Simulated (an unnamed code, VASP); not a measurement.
## One calculation of Zr3SiO8, two programs

```
CELL_PARAMETERS angstrom
5.05894 0.00000 0.00000
0.00000 5.05894 0.00000
0.00000 0.00000 5.05894
ATOMIC_POSITIONS crystal
Zr 0.50000 0.00000 0.00000
Zr 0.00000 0.50000 0.00000
Zr 0.00000 0.00000 0.50000
Si 0.50000 0.50000 0.50000
O 0.80488 0.19512 0.19512
O 0.19512 0.80488 0.19512
O 0.69247 0.30753 0.69247
O 0.30753 0.69247 0.69247
O 0.69247 0.69247 0.30753
O 0.30753 0.30753 0.30753
O 0.80488 0.80488 0.80488
O 0.19512 0.19512 0.80488
```

Alike in both runs: task relaxation of cell and atoms; functional PBE; k mesh 6 × 6 × 6; no spin polarisation.

|  | VASP | unnamed code |
| --- | --- | --- |
| version | VASP 6.6.1 | unnamed code |
| potentials or method | VASP PAW PBE potentials, release 64 (Zr_sv, Si, O) | scalar-relativistic, plane waves, PAW |
| plane-wave cutoff (eV) | 600 | 420 |
| occupations | gaussian, width 0.01 eV | fixed |
| valence electrons in the cell | 88 | 88 |

|  | VASP | unnamed code | unnamed code less VASP |
| --- | --- | --- | --- |
| gap on the k mesh at the Fermi level, each at its own relaxed structure (eV) | 3.85 | 3.85 | +0.002 |
| relaxed volume (Å³/atom) | 10.79 | 10.79 | +0.001 |
| relaxed length of the cell vector where the two differ most in proportion (Å) | 5.059 | 5.059 | +0.0001 |

Cost of the runs:

- unnamed code: 41 s of wall time on 1 thread of an Intel Xeon Platinum 8488C (Sapphire Rapids), started by `dft run input.yaml --threads 1 --pin off --max-ram 2560MiB --backend cpu --events-out ev --progress --plain --runs-dir out`.

Each run was timed once on a host shared with other jobs, which can slow it. The unnamed code's time covers its whole relaxation, of 3 steps. The unnamed code was a development build.
